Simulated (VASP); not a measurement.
Be2P3, 10 atoms in the cell. It takes space group R-3c (No. 167, trigonal). The conventional cell has a = 5.999 Å, b = 5.999 Å, c = 12.685 Å, α = 90.00°, β = 90.00°, γ = 120.00°. Be (site symmetry 3) has 6 P at 2.20 to 2.35 Å and 1 Be at 2.25 Å within 2.9 Å. P (site symmetry 2) has 4 Be at 2.20 to 2.35 Å and 6 P at 2.89 to 2.96 Å within 3.0 Å. 

```yaml
Program: VASP 6.6.1
Task: single point
Functional: PBE
Potentials_or_basis: VASP PAW PBE potentials, release 64 (Be, P)
Cutoff: 520 eV
k_mesh: 12 × 12 × 12
Occupations: gaussian, width 0.1 eV
Spin: no spin polarisation
Dipole_correction: no
Further_INCAR_settings: ALGO = Normal; EDIFF = 1e-07; NBANDS = 30
```

Potentials or basis: VASP PAW PBE potentials, release 64 (Be, P).

The run is started by

```bash
$ cat potpaw_PBE.64/Be/POTCAR potpaw_PBE.64/P/POTCAR > POTCAR
$ mpirun -np 1 vasp_std > vasp.out
```

Hardware: 1 thread of Intel Xeon 8259CL, with other jobs on the host.

Problem. Estimate the wall time of this run.

Solution. Run time: 15 min on 1 thread of Intel Xeon 8259CL, with other jobs on the host, peak memory 0.64 GiB. Counts: scf iterations 15, k points 189.
